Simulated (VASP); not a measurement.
Wanted: the native input for a VASP 6.6.1 run.

- Task: relaxation of the atoms
- Functional: PBE
- Potentials or basis: VASP PAW PBE potentials, release 64 (Al)
- Cutoff: 520 eV
- k mesh: 20 × 20 × 1
- Occupations: gaussian, width 0.05 eV
- Spin: no spin polarisation
- Dipole correction: yes
- Further INCAR settings: ALGO = Normal; EDIFF = 1e-06; IBRION = 2; EDIFFG = -0.01; NSW = 100

The structure of Al lies in POSCAR:

```
Al
1.0
    2.8637824638      0.0000000000      0.0000000000
    0.0000000000      2.8637824638      0.0000000000
    0.0000000000      0.0000000000     32.2000000000
Al
9
Direct
    0.0000000000      0.0000000000      0.2484472050
    0.5000000000      0.5000000000      0.3113354037
    0.0000000000      0.0000000000      0.3742236025
    0.5000000000      0.5000000000      0.4371118012
    0.0000000000      0.0000000000      0.5000000000
    0.5000000000      0.5000000000      0.5628881988
    0.0000000000      0.0000000000      0.6257763975
    0.5000000000      0.5000000000      0.6886645963
    0.0000000000      0.0000000000      0.7515527950
```

These files were run (other wordings do the same):

INCAR

```
ALGO     = Normal         # electronic algorithm
DIPOL    = 0.5 0.5 0.500
EDIFF    = 1E-6           # SCF threshold, eV
EDIFFG   = -0.01          # ionic threshold
ENCUT    = 520            # plane-wave cutoff, eV
GGA      = PE             # functional
IBRION   = 2              # ionic algorithm
IDIPOL   = 3            
ISIF     = 2              # what is computed and relaxed
ISMEAR   = 0              # smearing method
KPAR     = 2            
LASPH    = T              # aspherical terms in the spheres
LCHARG   = F              # write CHGCAR
LDIPOL   = T            
LREAL    = F              # projectors in reciprocal space
LWAVE    = F              # write WAVECAR
NELM     = 60             # most SCF steps
NSW      = 100            # ionic steps
PREC     = Accurate       # precision mode
SIGMA    = 0.05           # smearing width, eV
```

KPOINTS

```
k-points
0
Gamma
  20 20 1
```

Potentials or basis: VASP PAW PBE potentials, release 64 (Al).

Launch:

```console
$ cat potpaw_PBE.64/Al/POTCAR > POTCAR
$ mpirun -np 2 vasp_std > vasp.out
```

Results of the run:

```json
{
  "Energy gained by relaxing": "0.2 meV/atom",
  "Ionic steps": "5",
  "Largest force after relaxing": "0.010 eV/Å",
  "Band gap on the k mesh": "zero (an odd number of electrons rules out a gap without spin polarisation)"
}
```

Caveat: the highest band is partly filled, so the run has too few bands.

Run time: 6.4 min on 2 MPI ranks on AMD EPYC 9R45 96-Core Processor (Zen 5), with other jobs on the host, peak memory 0.49 GiB a rank.
